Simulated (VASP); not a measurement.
# YCuCl4 (P1) in VASP: single point with PBEsol

Aim: the single point of YCuCl4 with PBEsol.

All numbers are computed with VASP 6.6.1; they aren't measurements. Logs are shortened: lines on timing, memory, paths and dates and some standing lists are left out, and cuts for length are marked.

## (1) The cell of the first run

The typed cell holds 6 atoms: a = 5.569 Å, b = 5.563 Å, c = 5.571 Å, α = 113.57°, β = 104.13°, γ = 110.92°.

## (2) Single point, PBEsol

INCAR

```
SYSTEM = YCuCl4
PREC = Accurate ; ENCUT = 520
EDIFF = 1E-7 ; ISMEAR = -1
SIGMA = 0.05 ; LREAL = .FALSE.
LASPH = .TRUE. ; NELM = 60
ALGO = Normal ; ISIF = 2
LWAVE = .FALSE. ; LCHARG = .TRUE.
GGA = PS ; LELF = .TRUE.
LVHAR = .TRUE. ; NBANDS = 34
```

KPOINTS

```
Automatic mesh
0
G
  4 4 4
  0 0 0
```

POSCAR

```
YCuCl4
1.0
   -3.0542248343      3.4212789825      3.1589203893
    3.0474261893     -3.4232682574      3.1524837839
    3.0513675359      3.4271734830     -3.1594046222
Y Cu Cl
1 1 4
Direct
    0.1078111732      0.1115015259     -0.0000826849
    0.6088410709      0.6116521550      0.0012662805
    0.5587630314      0.6487199331      0.4064800318
   -0.0229250856      0.5744964928      0.9140000309
    0.6587313110      0.0672317066      0.0877881573
    0.2399081665      0.1560250518      0.5954473568
```

Potentials or basis: VASP PAW PBE potentials, release 64 (Y_sv, Cu, Cl).

The run is started by

```bash
> cat potpaw_PBE.64/Y_sv/POTCAR potpaw_PBE.64/Cu/POTCAR potpaw_PBE.64/Cl/POTCAR > POTCAR
> mpirun -np 1 vasp_std > vasp.out
```

OUTCAR:

```text
SYSTEM = YCuCl4
   PREC = Accurate
   ENCUT = 520
   EDIFF = 1E-7
   ISMEAR = -1
   LREAL = .FALSE.
   LASPH = .TRUE.
   NELM = 60
   ISIF = 2
   GGA = PS

 ion  position               nearest neighbor table
   1  0.108  0.112  1.000-   6 2.61   5 2.61   4 2.61   3 2.61   3 3.09   4 3.09   5 3.10   6 3.10
                             2 3.16   2 3.16
   2  0.609  0.612  0.001-   6 2.28   5 2.28   3 2.28   4 2.28   1 3.16   1 3.16
   3  0.559  0.649  0.406-   2 2.28   1 2.61   1 3.09
   4  0.977  0.574  0.914-   2 2.28   1 2.61   1 3.09
   5  0.659  0.067  0.088-   2 2.28   1 2.61   1 3.10
   6  0.240  0.156  0.595-   2 2.28   1 2.61   1 3.10

  LATTYP: Found a triclinic cell.
 ALAT       =     5.5620488815
 B/A-ratio  =     1.2312824329
 C/A-ratio  =     1.0965022121
 COS(alpha) =     0.0002231895
 COS(beta)  =     0.5471333965
 COS(gamma) =     0.6155448931

  Lattice vectors:

 A1 = (  -3.0445688909,  -3.4251842081,  -3.1519995510)
 A2 = (   0.0028572984,  -6.8484524655,   0.0004842329)
 A3 = (  -6.0987937252,  -0.0039052256,   0.0069208383)

Analysis of symmetry for initial positions (statically):
=====================================================================
 Subroutine PRICEL returns:
 Original cell was already a primitive cell.

 Routine SETGRP: Setting up the symmetry group for a
 triclinic supercell.

 Subroutine GETGRP returns: Found  1 space group operations
 (whereof  1 operations were pure point group operations)
 out of a pool of  2 trial point group operations.

The static configuration has the point symmetry C_1 .

Analysis of symmetry for dynamics (positions and initial velocities):
=====================================================================
 Subroutine PRICEL returns:
 Original cell was already a primitive cell.

 Routine SETGRP: Setting up the symmetry group for a
 triclinic supercell.

 Subroutine GETGRP returns: Found  1 space group operations
 (whereof  1 operations were pure point group operations)
 out of a pool of  2 trial point group operations.

The dynamic configuration has the point symmetry C_1 .

 Subroutine INISYM returns: Found  1 space group operations
 (whereof  1 operations are pure point group operations),
 and found     1 'primitive' translations
[... 94 lines left out ...]
   PREC   = accura    normal or accurate (medium, high low for compatibility)
   ISTART =      0    job   : 0-new  1-cont  2-samecut
   ICHARG =      2    charge: 1-file 2-atom 10-const
   ISPIN  =      1    spin polarized calculation?
   LNONCOLLINEAR =      F non collinear calculations
   LSORBIT =      F    spin-orbit coupling
   LASPH  =      T    aspherical Exc in radial PAW
   ENCUT  =  520.0 eV  38.22 Ry    6.18 a.u.  10.35 10.34 10.36*2*pi/ulx,y,z
   NELM   =     60;   NELMIN=  2; NELMDL= -5     # of ELM steps
   EDIFF  = 0.1E-06   stopping-criterion for ELM
   LREAL  =      F    real-space projection
   EDIFFG = 0.1E-05   stopping-criterion for IOM
   NSW    =      0    number of steps for IOM
   IBRION =     -1    ionic relax: 0-MD 1-quasi-New 2-CG
   NFREE  =      0    steps in history (QN), initial steepest desc. (CG)
   ISIF   =      2    stress and relaxation
   ISYM   =      2    0-nonsym 1-usesym 2-fastsym
   POTIM  = 0.5000    time-step for ionic-motion
   TEBEG  =    0.0;   TEEND  =   0.0 temperature during run
   PSTRESS=    0.0 pullay stress
   NELECT =      50.0000    total number of electrons
   NUPDOWN=      -1.0000    fix difference up-down
   EMIN   =  10.00;   EMAX   =-10.00  energy-range for DOS
   EFERMI =   0.00;   METHOD = LEGACY
   ISMEAR =    -1;   SIGMA  =   0.05  broadening in eV -4-tet -1-fermi 0-gaus
   EFERMI_NEDOS =   21; number of points for ismear=-14 and -15
   IALGO  =     38    algorithm
   IMIX   =      4    mixing-type and parameters
     AMIX     =   0.40;   BMIX     =  1.00
     AMIX_MAG =   1.60;   BMIX_MAG =  1.00
  volume/ion in A,a.u.               =      21.97       148.24
  Fermi-wavevector in a.u.,A,eV,Ry     =   1.185098  2.239510 19.108794  1.404457
  Thomas-Fermi vector in A             =   2.321298
   LORBIT       =      0    0 simple, 1 ext, 2 COOP (PROOUT), +10 PAW based schemes
   GGA     = PS    functional components
   LHFCALC =     F    Hartree Fock is set to
   AEXX    =    0.0000 exact exchange contribution
   IVDW    =     0    specifies the selected vdW correction
   LEPSILON=     F    determine dielectric tensor
   LRPA    =     F    only Hartree local field effects (RPA)
 non-spin polarized calculation
  energy-cutoff  :      520.00
  volume of cell :      131.81
 maximum number of plane-waves:      3574
 NGX is ok and might be reduce to    42

 number of electron      50.0000003 magnetization

 Free energy of the ion-electron system (eV)
  ---------------------------------------------------
  ext. energy  EPLUGINS =         0.00000000
  ---------------------------------------------------
  free energy    TOTEN  =       -28.50699075 eV

  energy without entropy =      -28.50699075  energy(sigma->0) =      -28.50699075

 E-fermi :   4.3022     XC(G=0):  -9.5181

 val. band max:        3.1889795225   @ k =   0.5000   0.5000   0.5000
 cond. band min:       5.4226512608   @ k =   0.0000   0.0000   0.0000
 fundamental gap:      2.2336717383
 Fermi energy:         4.3022207978

 k-point     1 :       0.0000    0.0000    0.0000
  band No.  band energies     occupation
      1     -39.8836      2.00000
      2     -19.9434      2.00000
      3     -19.9088      2.00000
      4     -19.9077      2.00000
      5     -12.8503      2.00000
      6     -11.9226      2.00000
[... 877 lines left out ...]
     33      10.5081      0.00000
     34      11.0983      0.00000

 [... further k-points ...]
[... 5 lines left out ...]
  --------------------------------------------------------------------------------------
  -------------------------------------------------------------------------------------
  Total        0.0371419      0.0395375     -0.0086248     -0.0021086      0.0012198      0.0013812
  in kB        0.4514843      0.4806043     -0.1048406     -0.0256316      0.0148269      0.0167891
  external PRESSURE =       0.2757494 kB  Pullay stress =       0.0000000 kB

 VOLUME and BASIS-vectors are now :
 -----------------------------------------------------------------------------
  energy-cutoff  :      520.00
  volume of cell :      131.81
      direct lattice vectors                 reciprocal lattice vectors
    -3.054224834  3.421278983  3.158920389     0.000086345  0.146029632  0.158489466
     3.047426189 -3.423268257  3.152483784     0.164146800  0.000079701  0.158620191
     3.051367536  3.427173483 -3.159404622     0.163873560  0.146086776  0.000222569

 POSITION                                       TOTAL-FORCE (eV/Angst)
 -----------------------------------------------------------------------------------
      3.06163      3.41404     -2.46707         0.000306      0.000050     -0.000107
      0.00829     -0.00649      3.84750        -0.000633      0.000238     -0.000165
      1.51066      1.08402      2.52593         0.010817      0.005809     -0.012515
      1.55548      4.50863      2.00990        -0.010621      0.005640      0.012634
     -1.53916      2.32442      2.01547         0.010683     -0.005889      0.012677
      1.55967      2.32738     -0.63154        -0.010553     -0.005847     -0.012523
 -----------------------------------------------------------------------------------
    total drift:                               -0.000473      0.000228     -0.000384

  FREE ENERGIE OF THE ION-ELECTRON SYSTEM (eV)
  ---------------------------------------------------
  free  energy   TOTEN  =       -28.5069907501 eV

  energy  without entropy=      -28.5069907501  energy(sigma->0) =      -28.50699075
```

It took 3.9 min on 1 thread of Intel Xeon 8259CL, shared host; peak memory 0.36 GiB.

Results:

```
Free energy            : -28.5070 eV
Pressure               : 0.0 GPa
Largest force          : 0.018 eV/Å
Band gap on the k mesh : 2.23 eV (least direct gap 2.63 eV)
```

Forces in eV/Å, atoms in the order of the input:
```
Y    0.000  0.000  0.000
Cu  -0.001  0.000  0.000
Cl   0.011  0.006 -0.013
Cl  -0.011  0.006  0.013
Cl   0.011 -0.006  0.013
Cl  -0.011 -0.006 -0.013
```

Levels at points of the mesh, in eV from the valence-band top:
```
           k point  band 22  band 23  band 24  band 25  band 26  band 27  band 28  band 29
(0.00, 0.00, 0.00)    -0.77    -0.66    -0.65    -0.55     2.23     3.04     3.11     3.29
(0.50, 0.00, 0.00)    -0.99    -0.86    -0.59    -0.19     2.63     2.98     3.05     3.70
(0.00, 0.50, 0.00)    -0.95    -0.83    -0.52    -0.42     2.76     2.96     3.43     3.52
(0.50, 0.50, 0.00)    -0.88    -0.88    -0.57    -0.22     2.89     3.02     3.14     3.48
(0.00, 0.00, 0.50)    -0.88    -0.88    -0.57    -0.22     2.89     3.02     3.14     3.48
(0.50, 0.00, 0.50)    -0.95    -0.82    -0.53    -0.43     2.75     2.94     3.42     3.52
(0.00, 0.50, 0.50)    -0.99    -0.86    -0.59    -0.19     2.63     2.98     3.06     3.70
(0.50, 0.50, 0.50)    -1.08    -0.62    -0.45     0.00     2.92     3.37     3.42     3.92
```

Caveat: the PAW data sets were made with another functional, which shifts forces and pressure a little. A k mesh can miss the band edges.
